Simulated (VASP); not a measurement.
# SnO (Cmc2_1) in VASP: further runs

Runs on SnO. Level: PBE. Tasks: single point.

Program: VASP 6.6.1. These are calculated values, not measurements. Logs are shortened: lines on timing, memory, paths and dates and some standing lists are left out, and cuts for length are marked.

### Step 1. The cell of the first run

It takes space group Cmc2_1 (No. 36, orthorhombic). Conventional cell: a = 5.000 Å, b = 5.720 Å, c = 11.120 Å, α = 90.00°, β = 90.00°, γ = 90.00°. Sn (site symmetry m) has 4 O at 2.15 to 2.53 Å within 2.8 Å. Sn (site symmetry m) has 2 O at 1.99 Å within 2.6 Å. Within 2.4 Å of O (site symmetry 1) lie 1 O at 1.80 Å and 2 Sn at 1.99 to 2.15 Å.

### Step 2. Single point, PBE

INCAR

```
PREC = Accurate
ENCUT = 520
EDIFF = 1E-6
ISMEAR = 0
SIGMA = 0.1
LREAL = F
LASPH = T
NELM = 80
ALGO = Normal
ISIF = 2
LWAVE = F
LCHARG = F
GGA = PE
NBANDS = 50
```

KPOINTS

```
regular mesh
0
Gamma
  1 1 1
```

POSCAR

```
SnO
1.0
    2.5000000000     -2.8600000000      0.0000000000
    2.5000000000      2.8600000000      0.0000000000
    0.0000000000      0.0000000000     11.1200000000
Sn O
4 4
Direct
    0.0000000000      0.0000000000      0.0000000000
    0.0000000000      0.0000000000      0.5000000000
    0.5590000000      0.4410000000      0.2540000000
    0.4410000000      0.5590000000      0.7540000000
    0.9300000000      0.4300000000      0.3800000000
    0.0700000000      0.5700000000      0.8800000000
    0.5700000000      0.0700000000      0.3800000000
    0.4300000000      0.9300000000      0.8800000000
```

Potentials or basis: VASP PAW PBE potentials, release 64 (Sn_d, O).

On the command line:

```bash
$ cat potpaw_PBE.64/Sn_d/POTCAR potpaw_PBE.64/O/POTCAR > POTCAR
$ mpirun -np 1 vasp_gam > vasp.out
```

OUTCAR:

```text
PREC = Accurate
   ENCUT = 520
   EDIFF = 1E-6
   ISMEAR = 0
   LREAL = F
   LASPH = T
   NELM = 80
   ISIF = 2
   GGA = PE

 ion  position               nearest neighbor table
   1  0.000  0.000  0.000-   6 2.15   8 2.15   6 2.53   8 2.53   4 3.72   4 3.72   4 3.72
   2  0.000  0.000  0.500-   5 2.15   7 2.15   7 2.53   5 2.53   3 3.72   3 3.72   3 3.72
   3  0.559  0.441  0.254-   5 1.99   7 1.99   7 2.77   5 2.77   2 3.72   2 3.72   2 3.72
   4  0.441  0.559  0.754-   6 1.99   8 1.99   6 2.77   8 2.77   1 3.72   1 3.72   1 3.72
   5  0.930  0.430  0.380-   7 1.80   3 1.99   2 2.15   2 2.53   3 2.77
   6  0.070  0.570  0.880-   8 1.80   4 1.99   1 2.15   1 2.53   4 2.77
   7  0.570  0.070  0.380-   5 1.80   3 1.99   2 2.15   2 2.53   3 2.77
   8  0.430  0.930  0.880-   6 1.80   4 1.99   1 2.15   1 2.53   4 2.77

  LATTYP: Found a base centered orthorhombic cell.
 ALAT       =     5.0000000000
 B/A-ratio  =     1.1440000000
 C/A-ratio  =     2.2240000000

  Lattice vectors:

 A1 = (   2.5000000000,  -2.8600000000,   0.0000000000)
 A2 = (   2.5000000000,   2.8600000000,   0.0000000000)
 A3 = (   0.0000000000,   0.0000000000,  11.1200000000)

Analysis of symmetry for initial positions (statically):
=====================================================================
 Subroutine PRICEL returns:
 Original cell was already a primitive cell.

 Routine SETGRP: Setting up the symmetry group for a
 base centered orthorhombic supercell.

 Subroutine GETGRP returns: Found  4 space group operations
 (whereof  2 operations were pure point group operations)
 out of a pool of  8 trial point group operations.

The static configuration has the point symmetry C_1h.
 The point group associated with its full space group is C_2v.

Analysis of symmetry for dynamics (positions and initial velocities):
=====================================================================
 Subroutine PRICEL returns:
 Original cell was already a primitive cell.

 Routine SETGRP: Setting up the symmetry group for a
 base centered orthorhombic supercell.

 Subroutine GETGRP returns: Found  4 space group operations
 (whereof  2 operations were pure point group operations)
 out of a pool of  8 trial point group operations.

The dynamic configuration has the point symmetry C_1h.
 The point group associated with its full space group is C_2v.

 Subroutine INISYM returns: Found  4 space group operations
 (whereof  2 operations are pure point group operations),
 and found     1 'primitive' translations

----------------------------------------------------------------------------------------

                                     Primitive cell

  volume of cell :     159.0160

  direct lattice vectors                    reciprocal lattice vectors
     2.500000000 -2.860000000  0.000000000     0.200000000 -0.174825175  0.000000000
     2.500000000  2.860000000  0.000000000     0.200000000  0.174825175  0.000000000
     0.000000000  0.000000000 11.120000000     0.000000000  0.000000000  0.089928058

  length of vectors
     3.798631332  3.798631332 11.120000000     0.265638555  0.265638555  0.089928058

  position of ions in fractional coordinates (direct lattice)
     0.000000000  0.000000000  0.000000000
     0.000000000  0.000000000  0.500000000
     0.559000000  0.441000000  0.254000000
     0.441000000  0.559000000  0.754000000
     0.930000000  0.430000000  0.380000000
     0.070000000  0.570000000  0.880000000
     0.570000000  0.070000000  0.380000000
     0.430000000  0.930000000  0.880000000

  ion indices of the primitive-cell ions
   primitive index   ion index
                 1           1
                 2           2
                 3           3
                 4           4
                 5           5
                 6           6
                 7           7
                 8           8

----------------------------------------------------------------------------------------

 KPOINTS: regular mesh

Automatic generation of k-mesh.
 Grid dimensions read from file:
 generate k-points for:    1    1    1

 Generating k-lattice:

  Cartesian coordinates                     Fractional coordinates (reciprocal lattice)
     0.200000000 -0.174825175  0.000000000     1.000000000  0.000000000  0.000000000
     0.200000000  0.174825175  0.000000000     0.000000000  1.000000000  0.000000000
     0.000000000  0.000000000  0.089928058     0.000000000  0.000000000  1.000000000

  Length of vectors
     0.265638555  0.265638555  0.089928058

  Shift w.r.t. Gamma in fractional coordinates (k-lattice)
     0.000000000  0.000000000  0.000000000

 Subroutine IBZKPT returns following result:
 ===========================================

 Found      1 irreducible k-points:

 Following reciprocal coordinates:
            Coordinates               Weight
  0.000000  0.000000  0.000000      1.000000
   k-points           NKPTS =      1   k-points in BZ     NKDIM =      1   number of bands    NBANDS=     50
   number of dos      NEDOS =    301   number of ions     NIONS =      8
   total plane-waves  NPLWV =  65856
   dimension x,y,z NGX =    28 NGY =   28 NGZ =   84
   dimension x,y,z NGXF=    56 NGYF=   56 NGZF=  168
   ions per type =               4   4
   NGX,Y,Z   is equivalent  to a cutoff of  12.25, 12.25, 12.56 a.u.
   NGXF,Y,Z  is equivalent  to a cutoff of  24.51, 24.51, 25.12 a.u.
 SYSTEM =  unknown system
   PREC   = accura    normal or accurate (medium, high low for compatibility)
   ISTART =      0    job   : 0-new  1-cont  2-samecut
   ICHARG =      2    charge: 1-file 2-atom 10-const
   ISPIN  =      1    spin polarized calculation?
   LNONCOLLINEAR =      F non collinear calculations
   LSORBIT =      F    spin-orbit coupling
   LASPH  =      T    aspherical Exc in radial PAW
   ENCUT  =  520.0 eV  38.22 Ry    6.18 a.u.   7.06  7.06 20.68*2*pi/ulx,y,z
   NELM   =     80;   NELMIN=  2; NELMDL= -5     # of ELM steps
   EDIFF  = 0.1E-05   stopping-criterion for ELM
   LREAL  =      F    real-space projection
   EDIFFG = 0.1E-04   stopping-criterion for IOM
   NSW    =      0    number of steps for IOM
   IBRION =     -1    ionic relax: 0-MD 1-quasi-New 2-CG
   NFREE  =      0    steps in history (QN), initial steepest desc. (CG)
   ISIF   =      2    stress and relaxation
   ISYM   =      2    0-nonsym 1-usesym 2-fastsym
   POTIM  = 0.5000    time-step for ionic-motion
   TEBEG  =    0.0;   TEEND  =   0.0 temperature during run
   PSTRESS=    0.0 pullay stress
   NELECT =      80.0000    total number of electrons
   NUPDOWN=      -1.0000    fix difference up-down
   EMIN   =  10.00;   EMAX   =-10.00  energy-range for DOS
   EFERMI =   0.00;   METHOD = LEGACY
   ISMEAR =     0;   SIGMA  =   0.10  broadening in eV -4-tet -1-fermi 0-gaus
   EFERMI_NEDOS =   21; number of points for ismear=-14 and -15
   IALGO  =     38    algorithm
   IMIX   =      4    mixing-type and parameters
     AMIX     =   0.40;   BMIX     =  1.00
     AMIX_MAG =   1.60;   BMIX_MAG =  1.00
  volume/ion in A,a.u.               =      19.88       134.14
  Fermi-wavevector in a.u.,A,eV,Ry     =   1.302041  2.460500 23.066092  1.695310
  Thomas-Fermi vector in A             =   2.433135
   LORBIT       =      0    0 simple, 1 ext, 2 COOP (PROOUT), +10 PAW based schemes
   GGA     = PE    functional components
   LHFCALC =     F    Hartree Fock is set to
   AEXX    =    0.0000 exact exchange contribution
   IVDW    =     0    specifies the selected vdW correction
   LEPSILON=     F    determine dielectric tensor
   LRPA    =     F    only Hartree local field effects (RPA)
 non-spin polarized calculation
 Gauss-broadening in eV      SIGMA  =   0.10
  energy-cutoff  :      520.00
  volume of cell :      159.02
 maximum number of plane-waves:      2118
   NGX = 15   NGY = 15   NGZ = 41

 number of electron      80.0000004 magnetization

 Free energy of the ion-electron system (eV)
  ---------------------------------------------------
  ext. energy  EPLUGINS =         0.00000000
  ---------------------------------------------------
  free energy    TOTEN  =       -32.54534913 eV

  energy without entropy =      -32.43194788  energy(sigma->0) =      -32.48864851

 E-fermi :   7.5744     XC(G=0):  -9.5490

 val. band max:        7.5541682720   @ k =   0.0000   0.0000   0.0000
 cond. band min:       7.5923372871   @ k =   0.0000   0.0000   0.0000
 fundamental gap:      0.0381690151
 Fermi energy:         7.5744123098

 k-point     1 :       0.0000    0.0000    0.0000
  band No.  band energies     occupation
      1     -16.1489      2.00000
      2     -16.1383      2.00000
      3     -15.9828      2.00000
      4     -15.9807      2.00000
      5     -15.9109      2.00000
      6     -15.9106      2.00000
[... 42 lines left out ...]
     49      11.3701      0.00000
     50      11.9359      0.00000

------------------------ aborting loop because EDIFF is reached ----------------------------------------

  FORCE on cell =-STRESS in cart. coord.  units (eV):
  Direction    XX          YY          ZZ          XY          YZ          ZX
  --------------------------------------------------------------------------------------
  -------------------------------------------------------------------------------------
  Total       36.6144579     -1.7846877     12.9339018      0.0000000      0.0000000      0.0000000
  in kB      368.9116465    -17.9817517    130.3164729      0.0000000      0.0000000      0.0000000
  external PRESSURE =     160.4154559 kB  Pullay stress =       0.0000000 kB

 VOLUME and BASIS-vectors are now :
 -----------------------------------------------------------------------------
  energy-cutoff  :      520.00
  volume of cell :      159.02
      direct lattice vectors                 reciprocal lattice vectors
     2.500000000 -2.860000000  0.000000000     0.200000000 -0.174825175  0.000000000
     2.500000000  2.860000000  0.000000000     0.200000000  0.174825175  0.000000000
     0.000000000  0.000000000 11.120000000     0.000000000  0.000000000  0.089928058

 POSITION                                       TOTAL-FORCE (eV/Angst)
 -----------------------------------------------------------------------------------
      0.00000      0.00000      0.00000         0.000000      0.301992     -3.236854
      0.00000      0.00000      5.56000         0.000000     -0.301992     -3.236854
      2.50000     -0.33748      2.82448         0.000000      1.146293      1.181050
      2.50000      0.33748      8.38448         0.000000     -1.146293      1.181050
      3.40000     -1.43000      4.22560         6.759021     -0.344555      1.027902
      1.60000      1.43000      9.78560        -6.759021      0.344555      1.027902
      1.60000     -1.43000      4.22560        -6.759021     -0.344555      1.027902
      3.40000      1.43000      9.78560         6.759021      0.344555      1.027902
 -----------------------------------------------------------------------------------
    total drift:                                0.000000     -0.000000      0.000378

  FREE ENERGIE OF THE ION-ELECTRON SYSTEM (eV)
  ---------------------------------------------------
  free  energy   TOTEN  =       -32.5453491335 eV

  energy  without entropy=      -32.4319478794  energy(sigma->0) =      -32.48864851
```

Run time: 11 s. Hardware: 1 thread of Intel Xeon 6975P-C (Granite Rapids), shared host; peak memory 0.22 GiB.

What came out:

```
Free energy   : -32.5453 eV
Pressure      : 16.0 GPa
Largest force : 6.845 eV/Å
```

Forces on the atoms (eV/Å):
```
Sn   0.000  0.302 -3.237
Sn   0.000 -0.302 -3.237
Sn   0.000  1.146  1.181
Sn   0.000 -1.146  1.181
O    6.759 -0.345  1.028
O   -6.759  0.345  1.028
O   -6.759 -0.345  1.028
O    6.759  0.345  1.028
```

Caveat: the k points lie up to 1.67 Å⁻¹ apart, too coarse for converged energies, forces and pressures; spin-orbit coupling is left out, which moves the levels of the heavy elements; forces of over 1 eV/Å act on the atoms, so gaps and moduli don't describe the material at rest.

### Step 3. Single point, PBE

INCAR

```
SYSTEM = SnO
ALGO = Normal
EDIFF = 1E-7
ENCUT = 520
GGA = PE
ISIF = 2
ISMEAR = 0
LASPH = .TRUE.
LCHARG = .TRUE.
LELF = .TRUE.
LREAL = .FALSE.
LVHAR = .TRUE.
LWAVE = .FALSE.
NBANDS = 50
NELM = 60
PREC = Accurate
SIGMA = 0.1
```

KPOINTS

```
k-points
0
G
  2 2 1
  0 0 0
```

POSCAR is that of step 2.

Potentials or basis: VASP PAW PBE potentials, release 64 (Sn_d, O).

On the command line:

```bash
$ cat potpaw_PBE.64/Sn_d/POTCAR potpaw_PBE.64/O/POTCAR > POTCAR
$ mpirun -np 1 vasp_std > vasp.out
```

Wall time 18 s (1 thread of Intel Xeon 6975P-C (Granite Rapids), shared host); peak memory 0.23 GiB.

The run converged. Its results:

```
Free energy            : -38.2525 eV
Pressure               : 9.4 GPa
Largest force          : 8.312 eV/Å
Band gap on the k mesh : 0.03 eV (least direct gap 0.43 eV)
```

Forces in eV/Å, atoms in the order of the input:
```
Sn   0.000  0.887  0.069
Sn   0.000 -0.887  0.069
Sn   0.000  2.492 -2.359
Sn   0.000 -2.492 -2.359
O    8.207 -0.655  1.145
O   -8.207  0.655  1.145
O   -8.207 -0.655  1.145
O    8.207  0.655  1.145
```

Stress tensor (GPa, compression positive):
```
26.63  0.00  0.00
 0.00  0.65  0.00
 0.00  0.00  0.95
```

Levels at points of the mesh, in eV from the valence-band top:
| k point | band 37 | band 38 | band 39 | band 40 | band 41 | band 42 | band 43 | band 44 |
| --- | --- | --- | --- | --- | --- | --- | --- | --- |
| (0.00, 0.00, 0.00) | -3.13 | -1.26 | -0.03 | 0.00 | 1.13 | 2.52 | 2.72 | 2.92 |
| (0.50, 0.00, 0.00) | -2.70 | -2.37 | -1.42 | -1.20 | 1.13 | 1.15 | 1.46 | 1.65 |
| (0.50, 0.50, 0.00) | -2.24 | -2.24 | -0.45 | -0.40 | 0.03 | 0.59 | 0.73 | 1.75 |

Caveat: the k points lie up to 0.83 Å⁻¹ apart, too coarse for converged energies, forces and pressures; the smearing spreads over this small gap; semilocal functionals underestimate gaps, and a narrow one can read as zero; spin-orbit coupling is left out, which moves the levels of the heavy elements; forces of over 1 eV/Å act on the atoms, so gaps and moduli don't describe the material at rest. A k mesh can miss the band edges.

### Step 4. Single point, PBE

INCAR

```
ALGO = Normal
EDIFF = 1E-6
ENCUT = 520
GGA = PE
ISIF = 2
ISMEAR = 0
LASPH = True
LCHARG = False
LREAL = False
LWAVE = False
NBANDS = 50
NELM = 60
PREC = Accurate
SIGMA = 0.1
```

KPOINTS

```
k-points
0
Gamma
  4 4 1
```

POSCAR is that of step 3.

On the command line:

```bash
$ cat potpaw_PBE.64/Sn_d/POTCAR potpaw_PBE.64/O/POTCAR > POTCAR
$ mpirun -np 1 vasp_std > vasp.out
```

Run time: 31 s. Hardware: 1 thread of Intel Xeon 6975P-C (Granite Rapids), shared host; peak memory 0.25 GiB.

It converged, with:

| Item | Value |
| --- | --- |
| Free energy | -37.8256 eV |
| Pressure | 10.2 GPa |
| Largest force | 9.113 eV/Å |
| Band gap on the k mesh | zero (bands 40 and 41 overlap by 0.09 eV) |

Forces on the atoms (eV/Å):
```
Sn   0.000  0.917 -1.174
Sn   0.000 -0.917 -1.174
Sn   0.000  2.270 -1.034
Sn   0.000 -2.270 -1.034
O    9.025 -0.605  1.104
O   -9.025  0.605  1.104
O   -9.025 -0.605  1.104
O    9.025  0.605  1.104
```

Stress tensor (GPa, compression positive):
```
31.84  0.00  0.00
 0.00 -0.29  0.00
 0.00  0.00 -0.98
```

Levels at points of the mesh, in eV from the Fermi level:
```csv
k point,band 38,band 39,band 40,band 41,band 42,band 43
"(0.00, 0.00, 0.00)",-1.70,-0.17,-0.13,0.74,2.09,2.17
"(0.50, 0.00, 0.00)",-2.73,-1.68,-1.48,0.71,0.73,1.03
"(0.50, 0.50, 0.00)",-2.44,-1.01,-0.82,-0.12,0.21,0.33
```

Caveat: the k points lie up to 0.57 Å⁻¹ apart; semilocal functionals underestimate gaps, and a narrow one can read as zero; spin-orbit coupling is left out, which moves the levels of the heavy elements; forces of over 1 eV/Å act on the atoms, so gaps and moduli don't describe the material at rest.

(Part 1 of 2 ends here.)

The gap in the log of VASP goes by the Fermi energy; the results here count the filled bands.